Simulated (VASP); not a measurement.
Wanted: the native input for a VASP 6.6.1 run.

| Item | Value |
| --- | --- |
| Task | single point |
| Functional | PBE |
| Dispersion | D3(BJ) |
| Potentials or basis | VASP PAW PBE potentials, release 64 (H, C, W_sv) |
| Cutoff | 520 eV |
| k mesh | 2 × 2 × 1 |
| Occupations | fermi-dirac, width 0.05 eV |
| Spin | no spin polarisation |
| Dipole correction | no |
| Further INCAR settings | LREAL = Auto; ALGO = Normal; EDIFF = 1e-06; NBANDS = 57 |

The structure of H4WC16 lies in POSCAR:

```
H4WC16
1.0
    5.0487420000      0.0000000000      0.0000000000
    2.5243710000      4.3723390000      0.0000000000
    0.0000000000      0.0000000000     16.6764260000
H C W
4 16 1
Direct
    0.1666721879      0.1666613682      0.0599648870
    0.6666779319      0.1666613682      0.0599648870
    0.1666715721      0.6666683439      0.0599648870
    0.6666575092      0.6666683439      0.0599648870
    0.1666721879      0.1666613682      0.1259262626
    0.6666779319      0.1666613682      0.1259262626
    0.1666715721      0.6666683439      0.1259262626
    0.6666575092      0.6666683439      0.1259262626
   -0.1666613682      0.3333227364      0.1568261689
    0.3333443758      0.3333227364      0.1568261689
   -0.1666619840      0.8333297121      0.1568261689
    0.3333437600      0.8333297121      0.1568261689
   -0.1328243860      0.3397266314      0.2500595751
    0.3375676446      0.3523285820      0.2446567388
   -0.1446507118      0.8382698597      0.2457421033
    0.3516544234      0.8376294702      0.2519184866
    0.0031159436      0.0180910035      0.2795503065
    0.5180510726      0.0152092507      0.2702857315
    0.0172888092      0.5219174451      0.2775654688
    0.5099648085      0.5127690236      0.2811513690
    0.6732485755      0.1952730564      0.3670210871
```

The input as run:

INCAR

```
SYSTEM = H4WC16
PREC = Accurate
ENCUT = 520
EDIFF = 1E-6
ISMEAR = -1
SIGMA = 0.05
LREAL = Auto
LASPH = .True.
NELM = 100
ALGO = Normal
ISIF = 2
LWAVE = .False.
LCHARG = .False.
GGA = PE
IVDW = 12
NBANDS = 57
```

KPOINTS

```
Automatic mesh
0
Gamma
  2 2 1
  0 0 0
```

Potentials or basis: VASP PAW PBE potentials, release 64 (H, C, W_sv).

Run with:

```console
$ cat potpaw_PBE.64/H/POTCAR potpaw_PBE.64/C/POTCAR potpaw_PBE.64/W_sv/POTCAR > POTCAR
$ mpirun -np 1 vasp_std > vasp.out
```

It gave:

```yaml
Largest_force: 3.421 eV/Å
Band_gap_on_the_k_mesh: 0.10 eV (least direct gap 0.12 eV)
Dispersion_energy_per_atom: -0.131 eV
```

Caveat: the k points lie up to 0.72 Å⁻¹ apart; the atoms stand as in a frame of molecular dynamics; there is no dipole correction, which matters where the two faces differ; spin-orbit coupling is left out, which moves the levels of the heavy elements.

It took 3.6 min on 1 thread of Intel(R) Xeon(R) Platinum 8488C (Sapphire Rapids) (shared host), peak memory 0.46 GiB.
